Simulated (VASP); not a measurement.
# La4TaO (Cmmm) in VASP: single point with PBE

Aim: the single point of La4TaO with PBE.

All numbers are computed with VASP 6.6.1; they aren't measurements. Logs are shortened: lines on timing, memory, paths and dates and some standing lists are left out, and cuts for length are marked.

**1. The cell of the first run**

Symmetry: Cmmm, No. 65, orthorhombic system. The conventional cell has a = 5.295 Å, b = 6.605 Å, c = 10.322 Å, α = 90.00°, β = 90.00°, γ = 90.00°. Within 3.7 Å of La (site symmetry mm2) lie 6 La at 2.82 to 3.66 Å and 1 Ta at 3.07 Å. Within 3.5 Å of La (site symmetry m2m) lie 5 La at 2.69 to 2.83 Å. Ta (site symmetry mmm) has 4 O at 2.65 to 3.30 Å and 2 La at 3.07 Å within 3.5 Å. O (site symmetry mmm) has 4 Ta at 2.65 to 3.30 Å within 3.5 Å.

The cell was generated, and may not be a known phase.

**2. Single point, PBE**

INCAR

```
SYSTEM = La4TaO
ALGO     = Normal         ! electronic algorithm
EDIFF    = 1E-6           ! SCF threshold, eV
ENCUT    = 520            ! plane-wave cutoff, eV
GGA      = PE             ! functional
ISIF     = 2              ! what is computed and relaxed
ISMEAR   = 0              ! smearing method
LASPH    = .True.         ! aspherical terms in the spheres
LCHARG   = .False.        ! write CHGCAR
LREAL    = .False.        ! projectors in reciprocal space
LWAVE    = .False.        ! write WAVECAR
NBANDS   = 40             ! bands
NELM     = 100            ! most SCF steps
PREC     = Accurate       ! precision mode
SIGMA    = 0.1            ! smearing width, eV
```

KPOINTS

```
k-points
0
Gamma
  4 4 2
  0 0 0
```

POSCAR

```
La4TaO
1.0
    2.6473965900     -3.3027015700      0.0000000000
    2.6473965900      3.3027015700      0.0000000000
    0.0000000000      0.0000000000     10.3223095800
La Ta O
4 1 1
Direct
    0.5000000000      0.5000000000      0.2973068500
    0.5000000000      0.5000000000      0.7026931500
    0.7860064100      0.2139935900      0.5000000000
    0.2139935900      0.7860064100      0.5000000000
    0.5000000000      0.5000000000      0.0000000000
    0.0000000000      0.0000000000      0.0000000000
```

Potentials or basis: VASP PAW PBE potentials, release 64 (La, Ta_pv, O).

Launch:

```
> cat potpaw_PBE.64/La/POTCAR potpaw_PBE.64/Ta_pv/POTCAR potpaw_PBE.64/O/POTCAR > POTCAR
> mpirun -np 1 vasp_std > vasp.out
```

OUTCAR:

```text
SYSTEM = La4TaO
   EDIFF = 1E-6
   ENCUT = 520
   GGA = PE
   ISIF = 2
   ISMEAR = 0
   LASPH = .True.
   LREAL = .False.
   NELM = 100
   PREC = Accurate

 ion  position               nearest neighbor table
   1  0.500  0.500  0.297-   3 2.82   4 2.82   5 3.07   3 3.66   4 3.66   4 3.66   3 3.66
   2  0.500  0.500  0.703-   3 2.82   4 2.82   5 3.07   3 3.66   4 3.66   4 3.66   3 3.66
   3  0.786  0.214  0.500-   4 2.69   4 2.69   2 2.82   1 2.82   4 2.83   2 3.66   1 3.66   2 3.66
                             1 3.66
   4  0.214  0.786  0.500-   3 2.69   3 2.69   2 2.82   1 2.82   3 2.83   1 3.66   2 3.66   1 3.66
                             2 3.66
   5  0.500  0.500  0.000-   6 2.65   6 2.65   1 3.07   2 3.07
   6  0.000  0.000  0.000-   5 2.65   5 2.65

  LATTYP: Found a base centered orthorhombic cell.
 ALAT       =     5.2947931800
 B/A-ratio  =     1.2475280744
 C/A-ratio  =     1.9495208272

  Lattice vectors:

 A1 = (   2.6473965900,  -3.3027015700,   0.0000000000)
 A2 = (   2.6473965900,   3.3027015700,   0.0000000000)
 A3 = (   0.0000000000,   0.0000000000,  10.3223095800)

Analysis of symmetry for initial positions (statically):
=====================================================================
 Subroutine PRICEL returns:
 Original cell was already a primitive cell.

 Routine SETGRP: Setting up the symmetry group for a
 base centered orthorhombic supercell.

 Subroutine GETGRP returns: Found  8 space group operations
 (whereof  8 operations were pure point group operations)
 out of a pool of  8 trial point group operations.

The static configuration has the point symmetry D_2h.

Analysis of symmetry for dynamics (positions and initial velocities):
=====================================================================
 Subroutine PRICEL returns:
 Original cell was already a primitive cell.

 Routine SETGRP: Setting up the symmetry group for a
 base centered orthorhombic supercell.

 Subroutine GETGRP returns: Found  8 space group operations
 (whereof  8 operations were pure point group operations)
 out of a pool of  8 trial point group operations.

The dynamic configuration has the point symmetry D_2h.

 Subroutine INISYM returns: Found  8 space group operations
 (whereof  8 operations are pure point group operations),
 and found     1 'primitive' translations

----------------------------------------------------------------------------------------

                                     Primitive cell

  volume of cell :     180.5075

  direct lattice vectors                    reciprocal lattice vectors
     2.647396590 -3.302701570  0.000000000     0.188864790 -0.151391214  0.000000000
     2.647396590  3.302701570  0.000000000     0.188864790  0.151391214  0.000000000
     0.000000000  0.000000000 10.322309580     0.000000000  0.000000000  0.096877544

  length of vectors
     4.232794156  4.232794156 10.322309580     0.242052078  0.242052078  0.096877544

  position of ions in fractional coordinates (direct lattice)
     0.500000000  0.500000000  0.297306850
     0.500000000  0.500000000  0.702693150
     0.786006410  0.213993590  0.500000000
     0.213993590  0.786006410  0.500000000
     0.500000000  0.500000000  0.000000000
     0.000000000  0.000000000  0.000000000

  ion indices of the primitive-cell ions
   primitive index   ion index
                 1           1
                 2           2
                 3           3
                 4           4
                 5           5
                 6           6

----------------------------------------------------------------------------------------

 KPOINTS: k-points

Automatic generation of k-mesh.
 Grid dimensions read from file:
 generate k-points for:    4    4    2

 Generating k-lattice:

  Cartesian coordinates                     Fractional coordinates (reciprocal lattice)
     0.047216197 -0.037847803  0.000000000     0.250000000 -0.000000000  0.000000000
     0.047216197  0.037847803  0.000000000    -0.000000000  0.250000000  0.000000000
     0.000000000  0.000000000  0.048438772     0.000000000  0.000000000  0.500000000

  Length of vectors
     0.060513019  0.060513019  0.048438772

  Shift w.r.t. Gamma in fractional coordinates (k-lattice)
     0.000000000  0.000000000  0.000000000

 Subroutine IBZKPT returns following result:
 ===========================================

 Found     14 irreducible k-points:

 Following reciprocal coordinates:
            Coordinates               Weight
  0.000000  0.000000  0.000000      1.000000
  0.250000 -0.000000  0.000000      4.000000
  0.500000 -0.000000  0.000000      2.000000
  0.250000  0.250000  0.000000      2.000000
  0.500000  0.250000  0.000000      4.000000
 -0.250000  0.250000  0.000000      2.000000
  0.500000  0.500000  0.000000      1.000000
  0.000000  0.000000  0.500000      1.000000
  0.250000 -0.000000  0.500000      4.000000
  0.500000 -0.000000  0.500000      2.000000
  0.250000  0.250000  0.500000      2.000000
  0.500000  0.250000  0.500000      4.000000
 -0.250000  0.250000  0.500000      2.000000
  0.500000  0.500000  0.500000      1.000000
   k-points           NKPTS =     14   k-points in BZ     NKDIM =     14   number of bands    NBANDS=     40
   number of dos      NEDOS =    301   number of ions     NIONS =      6
   total plane-waves  NPLWV =  81920
   dimension x,y,z NGX =    32 NGY =   32 NGZ =   80
   dimension x,y,z NGXF=    64 NGYF=   64 NGZF=  160
   ions per type =               4   1   1
   NGX,Y,Z   is equivalent  to a cutoff of  12.57, 12.57, 12.88 a.u.
   NGXF,Y,Z  is equivalent  to a cutoff of  25.14, 25.14, 25.77 a.u.
 SYSTEM =  La4TaO
   PREC   = accura    normal or accurate (medium, high low for compatibility)
   ISTART =      0    job   : 0-new  1-cont  2-samecut
   ICHARG =      2    charge: 1-file 2-atom 10-const
   ISPIN  =      1    spin polarized calculation?
   LNONCOLLINEAR =      F non collinear calculations
   LSORBIT =      F    spin-orbit coupling
   LASPH  =      T    aspherical Exc in radial PAW
   ENCUT  =  520.0 eV  38.22 Ry    6.18 a.u.   7.87  7.87 19.19*2*pi/ulx,y,z
   NELM   =    100;   NELMIN=  2; NELMDL= -5     # of ELM steps
   EDIFF  = 0.1E-05   stopping-criterion for ELM
   LREAL  =      F    real-space projection
   EDIFFG = 0.1E-04   stopping-criterion for IOM
   NSW    =      0    number of steps for IOM
   IBRION =     -1    ionic relax: 0-MD 1-quasi-New 2-CG
   NFREE  =      0    steps in history (QN), initial steepest desc. (CG)
   ISIF   =      2    stress and relaxation
   ISYM   =      2    0-nonsym 1-usesym 2-fastsym
   POTIM  = 0.5000    time-step for ionic-motion
   TEBEG  =    0.0;   TEEND  =   0.0 temperature during run
   PSTRESS=    0.0 pullay stress
   NELECT =      61.0000    total number of electrons
   NUPDOWN=      -1.0000    fix difference up-down
   EMIN   =  10.00;   EMAX   =-10.00  energy-range for DOS
   EFERMI =   0.00;   METHOD = LEGACY
   ISMEAR =     0;   SIGMA  =   0.10  broadening in eV -4-tet -1-fermi 0-gaus
   EFERMI_NEDOS =   21; number of points for ismear=-14 and -15
   IALGO  =     38    algorithm
   IMIX   =      4    mixing-type and parameters
     AMIX     =   0.40;   BMIX     =  1.00
     AMIX_MAG =   1.60;   BMIX_MAG =  1.00
  volume/ion in A,a.u.               =      30.08       203.02
  Fermi-wavevector in a.u.,A,eV,Ry     =   1.140302  2.154857 17.691486  1.300288
  Thomas-Fermi vector in A             =   2.277004
   LORBIT       =      0    0 simple, 1 ext, 2 COOP (PROOUT), +10 PAW based schemes
   GGA     = PE    functional components
   LHFCALC =     F    Hartree Fock is set to
   AEXX    =    0.0000 exact exchange contribution
   IVDW    =     0    specifies the selected vdW correction
   LEPSILON=     F    determine dielectric tensor
   LRPA    =     F    only Hartree local field effects (RPA)
 non-spin polarized calculation
 Gauss-broadening in eV      SIGMA  =   0.10
  energy-cutoff  :      520.00
  volume of cell :      180.51
 maximum number of plane-waves:      4910
   NGX = 15   NGY = 15   NGZ = 39

 number of electron      61.0000011 magnetization

 Free energy of the ion-electron system (eV)
  ---------------------------------------------------
  ext. energy  EPLUGINS =         0.00000000
  ---------------------------------------------------
  free energy    TOTEN  =       -28.70297082 eV

  energy without entropy =      -28.64404076  energy(sigma->0) =      -28.67350579

 E-fermi :   6.6563     XC(G=0):  -9.4908

 val. band max:        6.6331234657   @ k =  -0.2500   0.2500   0.0000
 cond. band min:       6.6793351321   @ k =   0.2500  -0.0000   0.5000
 fundamental gap:      0.0462116665
 Fermi energy:         6.6562625709

 k-point     1 :       0.0000    0.0000    0.0000
  band No.  band energies     occupation
      1     -29.2805      2.00000
      2     -29.1402      2.00000
      3     -28.6625      2.00000
      4     -26.9154      2.00000
      5     -25.9769      2.00000
      6     -25.5870      2.00000
[... 32 lines left out ...]
     39       7.8533      0.00000
     40       8.0788      0.00000

 k-point     2 :       0.2500   -0.0000    0.0000
  band No.  band energies     occupation
      1     -29.2824      2.00000
      2     -29.1424      2.00000
      3     -28.6621      2.00000
      4     -26.6874      2.00000
      5     -25.9661      2.00000
      6     -25.6367      2.00000
[... 32 lines left out ...]
     39       8.1275      0.00000
     40       8.2547      0.00000

 k-point     3 :       0.5000   -0.0000    0.0000
  band No.  band energies     occupation
      1     -29.2845      2.00000
      2     -29.1446      2.00000
      3     -28.6618      2.00000
      4     -26.2935      2.00000
      5     -25.9552      2.00000
      6     -25.8394      2.00000
[... 423 lines left out ...]
  band No.  band energies     occupation
      1     -29.2832      2.00000
      2     -29.1448      2.00000
      3     -28.6619      2.00000
      4     -26.5984      2.00000
      5     -25.9664      2.00000
      6     -25.8006      2.00000
[... 32 lines left out ...]
     39       8.1014      0.00000
     40       8.2531      0.00000

 k-point    14 :       0.5000    0.5000    0.5000
  band No.  band energies     occupation
      1     -29.2859      2.00000
      2     -29.1493      2.00000
      3     -28.6612      2.00000
      4     -26.1188      2.00000
      5     -26.0448      2.00000
      6     -25.9457      2.00000
[... 32 lines left out ...]
     39       8.2608      0.00000
     40       8.3503      0.00000

------------------------ aborting loop because EDIFF is reached ----------------------------------------

  FORCE on cell =-STRESS in cart. coord.  units (eV):
  Direction    XX          YY          ZZ          XY          YZ          ZX
  --------------------------------------------------------------------------------------
  -------------------------------------------------------------------------------------
  Total       -0.9028368      4.5926173      7.9026753      0.0000000      0.0000000      0.0000000
  in kB       -8.0135437     40.7638907     70.1438351      0.0000000      0.0000000      0.0000000
  external PRESSURE =      34.2980607 kB  Pullay stress =       0.0000000 kB

 VOLUME and BASIS-vectors are now :
 -----------------------------------------------------------------------------
  energy-cutoff  :      520.00
  volume of cell :      180.51
      direct lattice vectors                 reciprocal lattice vectors
     2.647396590 -3.302701570  0.000000000     0.188864790 -0.151391214  0.000000000
     2.647396590  3.302701570  0.000000000     0.188864790  0.151391214  0.000000000
     0.000000000  0.000000000 10.322309580     0.000000000  0.000000000  0.096877544

 POSITION                                       TOTAL-FORCE (eV/Angst)
 -----------------------------------------------------------------------------------
      2.64740      0.00000      3.06889         0.000000      0.000000     -3.217799
      2.64740      0.00000      7.25342         0.000000      0.000000      3.217799
      2.64740     -1.88919      5.16115        -0.000000     -1.132545      0.000000
      2.64740      1.88919      5.16115        -0.000000      1.132545      0.000000
      2.64740      0.00000      0.00000        -0.000000      0.000000      0.000000
      0.00000      0.00000      0.00000        -0.000000      0.000000      0.000000
 -----------------------------------------------------------------------------------
    total drift:                               -0.000000      0.000000      0.000000

  FREE ENERGIE OF THE ION-ELECTRON SYSTEM (eV)
  ---------------------------------------------------
  free  energy   TOTEN  =       -28.7029708201 eV

  energy  without entropy=      -28.6440407594  energy(sigma->0) =      -28.67350579
```

Wall time 5.5 min (1 thread of Intel Xeon Platinum 8375C at 2.90GHz (Ice Lake), shared host); peak memory 0.33 GiB.

What came out:

| Property | Result |
| --- | --- |
| Free energy | -28.7030 eV |
| Pressure | 3.4 GPa |
| Largest force | 3.218 eV/Å |
| Band gap on the k mesh | zero (an odd number of electrons rules out a gap without spin polarisation) |

Forces on the atoms (eV/Å):
```
La   0.000  0.000 -3.218
La   0.000  0.000  3.218
La   0.000 -1.133  0.000
La   0.000  1.133  0.000
Ta   0.000  0.000  0.000
O    0.000  0.000  0.000
```

Levels at points of the mesh, in eV from the Fermi level:
```tsv
k point	band 27	band 28	band 29	band 30	band 31	band 32	band 33	band 34	band 35	band 36
(0.00, 0.00, 0.00)	-2.06	-0.88	-0.76	-0.65	-0.42	-0.19	-0.18	0.05	0.12	0.35
(0.50, 0.00, 0.00)	-1.00	-0.91	-0.30	-0.16	0.18	0.34	0.42	0.70	0.73	0.78
(0.50, 0.50, 0.00)	-0.96	-0.68	-0.32	0.07	0.17	0.18	0.28	0.72	0.98	1.08
(0.00, 0.00, 0.50)	-2.06	-1.23	-1.16	-0.49	-0.46	-0.14	-0.04	0.05	0.08	0.43
(0.50, 0.00, 0.50)	-1.05	-0.85	-0.56	-0.38	-0.09	0.41	0.60	0.66	0.69	1.09
(0.50, 0.50, 0.50)	-1.00	-0.68	-0.40	-0.19	0.28	0.33	0.46	0.59	0.66	1.08
```

Caveat: the k points lie up to 0.38 Å⁻¹ apart, too coarse for converged energies and pressures of a metal; spin-orbit coupling is left out, which moves the levels of the heavy elements; forces of over 1 eV/Å act on the atoms, so gaps and moduli don't describe the material at rest.

The gap in the log of VASP goes by the Fermi energy; the results here count the filled bands.